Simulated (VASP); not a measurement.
Here is a VASP 6.6.1 calculation.

Contents of POSCAR:

```
SnTeS
1.0
    3.6571933888      0.0000000000      0.0000000000
   -1.8285966944      3.1672223813      0.0000000000
    0.0000000000      0.0000000000     31.9115321467
Sn S Te
1 1 1
Direct
    0.3333333333      0.6666666667      0.2908480568
    0.6666666667      0.3333333333      0.3383760047
    0.6666666667      0.3333333333      0.2168650538
```

The input INCAR.step1:

```
PREC = Accurate
ENCUT = 520
ISMEAR = -1
SIGMA = 0.02
LREAL = F
LASPH = T
NELM = 60
LDIPOL = T
IDIPOL = 3
DIPOL = 0.5 0.5 0.282
NBANDS = 20
GGA = PE
ALGO = Normal
EDIFF = 1E-4
LWAVE = T
LCHARG = F
```

The input INCAR.step2:

```
PREC = Accurate
ENCUT = 520
EDIFF = 1E-7
ISMEAR = -1
SIGMA = 0.02
LREAL = F
LASPH = T
NELM = 60
ALGO = Normal
ISIF = 2
LWAVE = F
LCHARG = F
LDIPOL = T
IDIPOL = 3
DIPOL = 0.5 0.5 0.282
METAGGA = R2SCAN
LMIXTAU = T
NBANDS = 20
ISTART = 1
```

File KPOINTS:

```
Automatic mesh
0
Gamma
  6 6 1
```

Potentials or basis: VASP PAW PBE potentials, release 64 (Sn_d, S, Te).

The run is started by

```sh
$ cat potpaw_PBE.64/Sn_d/POTCAR potpaw_PBE.64/S/POTCAR potpaw_PBE.64/Te/POTCAR > POTCAR
$ cp INCAR.step1 INCAR
$ mpirun -np 1 vasp_std > vasp.out
$ cp INCAR.step2 INCAR
$ mpirun -np 1 vasp_std > vasp.out
```

(1) What does it give for the largest force?

(2) Estimate the band gap on the k mesh.

Answers

(1) 0.094 eV/Å.

(2) zero (band 13 reaches -1.39 eV, above the bottom of band 14 at -3.20 eV).

Caveat: the PAW data sets were made with another functional, which shifts forces and pressure a little; spin-orbit coupling is left out, which moves the levels of the heavy elements.

Timing: the r2SCAN single point behind this (3 atoms in its input) needed 4.3 min (wall time) on one MPI rank of AMD EPYC 9R45 (Zen 5). The host was shared with other jobs, which can slow a run.
